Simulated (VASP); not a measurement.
# Hf2Si3 (R-3m) in VASP: single point with PBE

Aim: the single point of Hf2Si3 with PBE.

Program: VASP 6.6.1. These are calculated values, not measurements. Logs are shortened: lines on timing, memory, paths and dates and some standing lists are left out, and cuts for length are marked.

**1. The cell of the first run**

Symmetry: R-3m, No. 166, trigonal system. Conventional cell: a = 4.179 Å, b = 4.179 Å, c = 17.167 Å, α = 90.00°, β = 90.00°, γ = 120.00°. Within 3.6 Å of Hf (site symmetry 3m) lie 9 Si at 2.73 to 2.92 Å and 4 Hf at 3.16 to 3.52 Å. Si (site symmetry -3m) has 6 Hf at 2.73 Å and 2 Si at 2.80 Å within 3.6 Å. Si (site symmetry 3m) has 4 Si at 2.42 to 2.80 Å and 6 Hf at 2.85 to 2.92 Å within 3.2 Å.

**2. Single point, PBE**

Input file INCAR:

```
ALGO = Normal
EDIFF = 1E-6
ENCUT = 520
GGA = PE
ISIF = 2
ISMEAR = 0
LASPH = True
LCHARG = False
LREAL = False
LWAVE = False
NBANDS = 24
NELM = 60
PREC = Accurate
SIGMA = 0.1
```

Input file KPOINTS:

```
k-points
0
Gamma
  12 12 12
```

Input file POSCAR:

```
Hf2Si3
1.0
    2.0895116093      1.2063800901      5.7222372558
   -2.0895116093      1.2063800901      5.7222372558
    0.0000000000     -2.4127601802      5.7222372558
Hf Si
2 3
Direct
    0.4078955941      0.4078955941      0.4078955941
    0.5921044059      0.5921044059      0.5921044059
    0.0000000000      0.0000000000      0.0000000000
    0.1628918968      0.1628918968      0.1628918968
    0.8371081032      0.8371081032      0.8371081032
```

Potentials or basis: VASP PAW PBE potentials, release 64 (Hf_pv, Si).

Command:

```
cat potpaw_PBE.64/Hf_pv/POTCAR potpaw_PBE.64/Si/POTCAR > POTCAR
mpirun -np 1 vasp_std > vasp.out
```

OUTCAR:

```text
EDIFF = 1E-6
   ENCUT = 520
   GGA = PE
   ISIF = 2
   ISMEAR = 0
   LASPH = True
   LREAL = False
   NELM = 60
   PREC = Accurate

 ion  position               nearest neighbor table
   1  0.408  0.408  0.408-   3 2.73   3 2.73   3 2.73   4 2.85   4 2.85   4 2.85   5 2.92   5 2.92
                             5 2.92   2 3.16   2 3.52   2 3.52   2 3.52
   2  0.592  0.592  0.592-   3 2.73   3 2.73   3 2.73   5 2.85   5 2.85   5 2.85   4 2.92   4 2.92
                             4 2.92   1 3.16   1 3.52   1 3.52   1 3.52
   3  0.000  0.000  0.000-   2 2.73   1 2.73   2 2.73   2 2.73   1 2.73   1 2.73   5 2.80   4 2.80

   4  0.163  0.163  0.163-   5 2.42   5 2.42   5 2.42   3 2.80   1 2.85   1 2.85   1 2.85   2 2.92
                             2 2.92   2 2.92
   5  0.837  0.837  0.837-   4 2.42   4 2.42   4 2.42   3 2.80   2 2.85   2 2.85   2 2.85   1 2.92
                             1 2.92   1 2.92

  LATTYP: Found a trigonal (rhomboedric) cell.
 ALAT       =     6.2101055465
 COS(alpha) =     0.7735764425

  Lattice vectors:

 A1 = (   2.0895116093,   1.2063800901,   5.7222372558)
 A2 = (  -2.0895116093,   1.2063800901,   5.7222372558)
 A3 = (   0.0000000000,  -2.4127601802,   5.7222372558)

Analysis of symmetry for initial positions (statically):
=====================================================================
 Subroutine PRICEL returns:
 Original cell was already a primitive cell.

 Routine SETGRP: Setting up the symmetry group for a
 trigonal (rhombohedral) supercell.

 Subroutine GETGRP returns: Found 12 space group operations
 (whereof 12 operations were pure point group operations)
 out of a pool of 12 trial point group operations.

The static configuration has the point symmetry D_3d.

Analysis of symmetry for dynamics (positions and initial velocities):
=====================================================================
 Subroutine PRICEL returns:
 Original cell was already a primitive cell.

 Routine SETGRP: Setting up the symmetry group for a
 trigonal (rhombohedral) supercell.

 Subroutine GETGRP returns: Found 12 space group operations
 (whereof 12 operations were pure point group operations)
 out of a pool of 12 trial point group operations.

The dynamic configuration has the point symmetry D_3d.

 Subroutine INISYM returns: Found 12 space group operations
 (whereof 12 operations are pure point group operations),
 and found     1 'primitive' translations

----------------------------------------------------------------------------------------

                                     Primitive cell

  volume of cell :      86.5458

  direct lattice vectors                    reciprocal lattice vectors
     2.089511609  1.206380090  5.722237256     0.239290367  0.138154358  0.058252274
    -2.089511609  1.206380090  5.722237256    -0.239290367  0.138154358  0.058252274
     0.000000000 -2.412760180  5.722237256     0.000000000 -0.276308716  0.058252274

  length of vectors
     6.210105547  6.210105547  6.210105547     0.282382425  0.282382425  0.282382425

  position of ions in fractional coordinates (direct lattice)
     0.407895594  0.407895594  0.407895594
     0.592104406  0.592104406  0.592104406
     0.000000000  0.000000000  0.000000000
     0.162891897  0.162891897  0.162891897
     0.837108103  0.837108103  0.837108103

  ion indices of the primitive-cell ions
   primitive index   ion index
                 1           1
                 2           2
                 3           3
                 4           4
                 5           5

----------------------------------------------------------------------------------------

 KPOINTS: k-points

Automatic generation of k-mesh.
 Grid dimensions read from file:
 generate k-points for:   12   12   12

 Generating k-lattice:

  Cartesian coordinates                     Fractional coordinates (reciprocal lattice)
     0.019940864  0.011512863  0.004854356     0.083333333  0.000000000  0.000000000
    -0.019940864  0.011512863  0.004854356     0.000000000  0.083333333  0.000000000
     0.000000000 -0.023025726  0.004854356     0.000000000  0.000000000  0.083333333

  Length of vectors
     0.023531869  0.023531869  0.023531869

  Shift w.r.t. Gamma in fractional coordinates (k-lattice)
     0.000000000  0.000000000  0.000000000

 Subroutine IBZKPT returns following result:
 ===========================================

 Found    189 irreducible k-points:

 Following reciprocal coordinates:
            Coordinates               Weight
  0.000000  0.000000  0.000000      1.000000
  0.083333 -0.000000 -0.000000      6.000000
  0.166667 -0.000000  0.000000      6.000000
  0.250000 -0.000000  0.000000      6.000000
  0.333333 -0.000000 -0.000000      6.000000
  0.416667 -0.000000  0.000000      6.000000
[... 16 lines left out ...]
  0.500000  0.166667  0.000000     12.000000
 -0.416667  0.166667  0.000000     12.000000
 [... further k-points ...]
   k-points           NKPTS =    189   k-points in BZ     NKDIM =    189   number of bands    NBANDS=     24
   number of dos      NEDOS =    301   number of ions     NIONS =      5
   total plane-waves  NPLWV = 110592
   dimension x,y,z NGX =    48 NGY =   48 NGZ =   48
   dimension x,y,z NGXF=    96 NGYF=   96 NGZF=   96
   ions per type =               2   3
   NGX,Y,Z   is equivalent  to a cutoff of  12.85, 12.85, 12.85 a.u.
   NGXF,Y,Z  is equivalent  to a cutoff of  25.70, 25.70, 25.70 a.u.
 SYSTEM =  unknown system
   PREC   = accura    normal or accurate (medium, high low for compatibility)
   ISTART =      0    job   : 0-new  1-cont  2-samecut
   ICHARG =      2    charge: 1-file 2-atom 10-const
   ISPIN  =      1    spin polarized calculation?
   LNONCOLLINEAR =      F non collinear calculations
   LSORBIT =      F    spin-orbit coupling
   LASPH  =      T    aspherical Exc in radial PAW
   ENCUT  =  520.0 eV  38.22 Ry    6.18 a.u.  11.55 11.55 11.55*2*pi/ulx,y,z
   NELM   =     60;   NELMIN=  2; NELMDL= -5     # of ELM steps
   EDIFF  = 0.1E-05   stopping-criterion for ELM
   LREAL  =      F    real-space projection
   EDIFFG = 0.1E-04   stopping-criterion for IOM
   NSW    =      0    number of steps for IOM
   IBRION =     -1    ionic relax: 0-MD 1-quasi-New 2-CG
   NFREE  =      0    steps in history (QN), initial steepest desc. (CG)
   ISIF   =      2    stress and relaxation
   ISYM   =      2    0-nonsym 1-usesym 2-fastsym
   POTIM  = 0.5000    time-step for ionic-motion
   TEBEG  =    0.0;   TEEND  =   0.0 temperature during run
   PSTRESS=    0.0 pullay stress
   NELECT =      32.0000    total number of electrons
   NUPDOWN=      -1.0000    fix difference up-down
   EMIN   =  10.00;   EMAX   =-10.00  energy-range for DOS
   EFERMI =   0.00;   METHOD = LEGACY
   ISMEAR =     0;   SIGMA  =   0.10  broadening in eV -4-tet -1-fermi 0-gaus
   EFERMI_NEDOS =   21; number of points for ismear=-14 and -15
   IALGO  =     38    algorithm
   IMIX   =      4    mixing-type and parameters
     AMIX     =   0.40;   BMIX     =  1.00
     AMIX_MAG =   1.60;   BMIX_MAG =  1.00
  volume/ion in A,a.u.               =      17.31       116.81
  Fermi-wavevector in a.u.,A,eV,Ry     =   1.175013  2.220453 18.784971  1.380656
  Thomas-Fermi vector in A             =   2.311401
   LORBIT       =      0    0 simple, 1 ext, 2 COOP (PROOUT), +10 PAW based schemes
   GGA     = PE    functional components
   LHFCALC =     F    Hartree Fock is set to
   AEXX    =    0.0000 exact exchange contribution
   IVDW    =     0    specifies the selected vdW correction
   LEPSILON=     F    determine dielectric tensor
   LRPA    =     F    only Hartree local field effects (RPA)
 non-spin polarized calculation
 Gauss-broadening in eV      SIGMA  =   0.10
  energy-cutoff  :      520.00
  volume of cell :       86.55
 maximum number of plane-waves:      2350
 NGX is ok and might be reduce to    48

 number of electron      32.0000001 magnetization

 Free energy of the ion-electron system (eV)
  ---------------------------------------------------
  ext. energy  EPLUGINS =         0.00000000
  ---------------------------------------------------
  free energy    TOTEN  =       -37.80070083 eV

  energy without entropy =      -37.78778136  energy(sigma->0) =      -37.79424110

 E-fermi :   7.8175     XC(G=0): -11.2427

 val. band max:        7.8165460591   @ k =  -0.4167   0.4167   0.3333
 cond. band min:       7.8278708593   @ k =  -0.4167   0.1667   0.1667
 fundamental gap:      0.0113248002
 Fermi energy:         7.8174515359

 k-point     1 :       0.0000    0.0000    0.0000
  band No.  band energies     occupation
      1     -23.4874      2.00000
      2     -23.3758      2.00000
      3     -23.3758      2.00000
      4     -23.3678      2.00000
      5     -23.3678      2.00000
      6     -23.1420      2.00000
[... 16 lines left out ...]
     23      10.7970      0.00000
     24      11.6053      0.00000

 k-point     2 :       0.0833   -0.0000   -0.0000
  band No.  band energies     occupation
      1     -23.4855      2.00000
      2     -23.3833      2.00000
      3     -23.3776      2.00000
      4     -23.3674      2.00000
      5     -23.3659      2.00000
      6     -23.1435      2.00000
[... 16 lines left out ...]
     23      10.7711      0.00000
     24      11.5472      0.00000

 k-point     3 :       0.1667   -0.0000    0.0000
  band No.  band energies     occupation
      1     -23.4803      2.00000
      2     -23.3986      2.00000
      3     -23.3818      2.00000
      4     -23.3671      2.00000
      5     -23.3654      2.00000
      6     -23.1479      2.00000
[... 16 lines left out ...]
     23      10.9324      0.00000
     24      11.9460      0.00000
[... 514 lines left out ...]
 k-point    23 :       0.5000    0.1667    0.0000
  band No.  band energies     occupation
      1     -23.4586      2.00000
      2     -23.4470      2.00000
      3     -23.4015      2.00000
      4     -23.3715      2.00000
      5     -23.3583      2.00000
      6     -23.1774      2.00000
[... 16 lines left out ...]
     23      11.7415      0.00000
     24      11.9009      0.00000

 k-point    24 :      -0.4167    0.1667    0.0000
  band No.  band energies     occupation
      1     -23.4652      2.00000
      2     -23.4434      2.00000
      3     -23.4033      2.00000
      4     -23.3712      2.00000
      5     -23.3616      2.00000
      6     -23.1750      2.00000
[... 16 lines left out ...]
     23      11.6783      0.00000
     24      11.7936      0.00000

 [... further k-points ...]
[... 5 lines left out ...]
  --------------------------------------------------------------------------------------
  -------------------------------------------------------------------------------------
  Total       -0.1397487     -0.1397487     -0.1911807      0.0000000      0.0000000      0.0000000
  in kB       -2.5870952     -2.5870952     -3.5392291      0.0000000      0.0000000      0.0000000
  external PRESSURE =      -2.9044732 kB  Pullay stress =       0.0000000 kB

 VOLUME and BASIS-vectors are now :
 -----------------------------------------------------------------------------
  energy-cutoff  :      520.00
  volume of cell :       86.55
      direct lattice vectors                 reciprocal lattice vectors
     2.089511609  1.206380090  5.722237256     0.239290367  0.138154358  0.058252274
    -2.089511609  1.206380090  5.722237256    -0.239290367  0.138154358  0.058252274
     0.000000000 -2.412760180  5.722237256     0.000000000 -0.276308716  0.058252274

 POSITION                                       TOTAL-FORCE (eV/Angst)
 -----------------------------------------------------------------------------------
      0.00000      0.00000      7.00223        -0.000000     -0.000000      0.013506
      0.00000      0.00000     10.16449        -0.000000      0.000000     -0.013506
      0.00000      0.00000      0.00000         0.000000     -0.000000      0.000000
      0.00000      0.00000      2.79632        -0.000000     -0.000000     -0.001679
      0.00000      0.00000     14.37039        -0.000000     -0.000000      0.001679
 -----------------------------------------------------------------------------------
    total drift:                                0.000000     -0.000000      0.000000

  FREE ENERGIE OF THE ION-ELECTRON SYSTEM (eV)
  ---------------------------------------------------
  free  energy   TOTEN  =       -37.8007008321 eV

  energy  without entropy=      -37.7877813585  energy(sigma->0) =      -37.79424110
```

Run time: 4.6 min. Hardware: 1 thread of Intel Xeon 6975P-C (Granite Rapids), shared host; peak memory 0.56 GiB.

What came out:

| Item | Value |
| --- | --- |
| Free energy | -37.8007 eV |
| Pressure | -0.3 GPa |
| Largest force | 0.014 eV/Å |
| Band gap on the k mesh | zero (bands 16 and 17 overlap by 2.21 eV) |

Forces on the atoms (eV/Å):
```
Hf   0.000  0.000  0.014
Hf   0.000  0.000 -0.014
Si   0.000  0.000  0.000
Si   0.000  0.000 -0.002
Si   0.000  0.000  0.002
```

Stress tensor (GPa, compression positive):
```
-0.26  0.00  0.00
 0.00 -0.26  0.00
 0.00  0.00 -0.35
```

Caveat: spin-orbit coupling is left out, which moves the levels of the heavy elements.
